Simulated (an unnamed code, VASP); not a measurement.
## Zr2N: VASP beside the unnamed code

```xyz
6
Lattice="5.4117 0.0642 -0.0106 0.0642 5.3685 0.0171 -0.0065 0.0104 3.3323" Properties=species:S:1:pos:R:3 pbc="T T T"
Zr    1.6714    1.6245    0.0282
Zr    3.8883    3.7360   -0.0039
Zr    4.3556    1.2107    1.6991
Zr    1.1668    4.2866    1.6414
N     0.0066    0.0266   -0.0011
N     2.7386    2.7768    1.6888
```

Change from the starting cell: all atoms moved at random (sigma 0.04 Å), cell strained at random (1 %).

Alike in both runs: task single point; functional PBEsol; k mesh 6 × 6 × 8; occupations gaussian, width 0.1 eV; no spin polarisation.

|  | VASP | unnamed code |
| --- | --- | --- |
| version | VASP 6.6.1 | unnamed code |
| potentials or method | VASP PAW PBE potentials, release 64 (Zr_sv, N), cutoff 520 eV | scalar-relativistic, plane waves, PAW |
| valence electrons in the cell | 58 | 58 |

```tsv
	VASP	unnamed code	unnamed code less VASP
gap on the k mesh at the Fermi level (eV)	none	none	-
pressure (GPa)	-3.6	-3.8	-0.24
traceless stress, the component that is largest in VASP (GPa)	-3.37	-3.36	+0.016
rms of the force components (eV/Å)	0.512	0.509	-0.0028
```

VASP's potentials were made for PBE, not for PBEsol. Atom by atom the forces differ by 0.004 eV/Å (rms over components). A gap of «none» marks a metal or a gap that the smearing closes.

Run times:

- unnamed code: 87 s of wall time on 1 thread of an Intel Xeon at 2.5 GHz (Skylake/Cascade Lake), started by `dft run input.yaml --threads 1 --pin off --max-ram 2560MiB --backend cpu --events-out ev --progress --plain --runs-dir out`.

Each run was timed once on a shared host, so it is rough. A run may also have computed things that aren't shown. The unnamed code was a development build. These times show the scale of the cost.
